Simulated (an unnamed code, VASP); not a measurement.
## Al3SiSe4: VASP beside the unnamed code

```
CELL_PARAMETERS angstrom
-2.73608 2.73608 5.45614
2.73608 -2.73608 5.45614
2.73608 2.73608 -5.45614
ATOMIC_POSITIONS crystal
Al 0.75000 0.25000 0.50000
Al 0.00000 0.00000 0.00000
Al 0.25000 0.75000 0.50000
Si 0.50000 0.50000 0.00000
Se 0.50000 0.00000 0.50000
Se 0.75225 0.75225 0.00000
Se 0.00000 0.50000 0.50000
Se 0.24775 0.24775 0.00000
```

Alike in both runs: functional PBE; k mesh 10 × 10 × 10; occupations gaussian, width 0.1 eV; no spin polarisation.

The unnamed code relaxed the structure, and its values are those at the end. VASP's run is a single point on that final structure, the one shown.

|  | VASP | unnamed code |
| --- | --- | --- |
| version | VASP 6.6.1 | unnamed code |
| potentials or method | VASP PAW PBE potentials, release 64 (Al, Si, Se) | scalar-relativistic, plane waves, PAW |
| plane-wave cutoff (eV) | 520 | 420 |
| valence electrons in the cell | 37 | 77 |

```csv
,VASP,unnamed code,unnamed code less VASP
gap on the k mesh at the Fermi level (eV),none,none,-
pressure (GPa),0.0,0.0,-0.03
```

A gap of «none» marks a metal or a gap that the smearing closes. VASP's potentials hold 37 valence electrons a cell and the unnamed code's 77, so a difference there can come from the potentials and not from the codes.

Run times:

- unnamed code: 170 s of wall time on 1 thread of an Arm Neoverse V2, started by `dft run input.yaml --threads 1 --pin off --max-ram 2560MiB --backend cpu --events-out ev --progress --plain --runs-dir out`.

Each run was timed once on a shared host, so it is rough. The unnamed code's time covers its whole relaxation, of 3 steps. The unnamed code was a development build.
